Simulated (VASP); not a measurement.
A run of VASP 6.6.1 is set up as follows.

POSCAR

```
Ag
1.0
    2.8861989086      0.0000000000      0.0000000000
   -1.4430994543      2.4995215753      0.0000000000
    0.0000000000      0.0000000000     10.0000000000
Ag
4
Direct
    0.3333333333      0.6666666667      0.2500000000
    0.6666666667      0.3333333333      0.7500000000
    0.0000000000      0.0000000000      0.0000000000
    0.0000000000      0.0000000000      0.5000000000
```

File INCAR.step1:

```
SYSTEM = Ag
ALGO = Normal ; EDIFF = 1E-5
ENCUT = 550 ; GGA = PE
GGA_COMPAT = .FALSE. ; ISMEAR = 0
LASPH = .TRUE. ; LCHARG = .FALSE.
LREAL = .FALSE. ; LWAVE = .TRUE.
NBANDS = 30 ; NELM = 120
PREC = Accurate ; SIGMA = 0.1
```

INCAR.step2

```
SYSTEM = Ag
ALGO = Normal ; EDIFF = 1E-6
ENCUT = 550 ; GGA_COMPAT = .FALSE.
ISIF = 2 ; ISMEAR = 0
ISTART = 1 ; LASPH = .TRUE.
LCHARG = .TRUE. ; LELF = .TRUE.
LMIXTAU = .TRUE. ; LREAL = .FALSE.
LVHAR = .TRUE. ; LWAVE = .FALSE.
METAGGA = R2SCAN ; NBANDS = 30
NELM = 120 ; PREC = Accurate
SIGMA = 0.1
```

File KPOINTS:

```
k-points
0
G
  6 6 2
  0 0 0
```

Potentials or basis: VASP PAW PBE potentials, release 64 (Ag).

Launch:

```sh
$ cat potpaw_PBE.64/Ag/POTCAR > POTCAR
$ cp INCAR.step1 INCAR
$ mpirun -np 1 vasp_std > vasp.out
$ cp INCAR.step2 INCAR
$ mpirun -np 1 vasp_std > vasp.out
```

(1) Predict the pressure.

(2) Predict the band gap on the k mesh.

Answers

(1) -2.6 GPa.

(2) zero (bands 22 and 23 overlap by 7.17 eV).

Caveat: the k points lie up to 0.42 Å⁻¹ apart, too coarse for converged energies and pressures of a metal; the PAW data sets were made with another functional, which shifts forces and pressure a little.

Time and hardware: the r2SCAN single point behind this (4 atoms in its input) took 4 min (wall time) on one MPI rank of Intel Xeon 8259CL. The host was shared with other jobs.
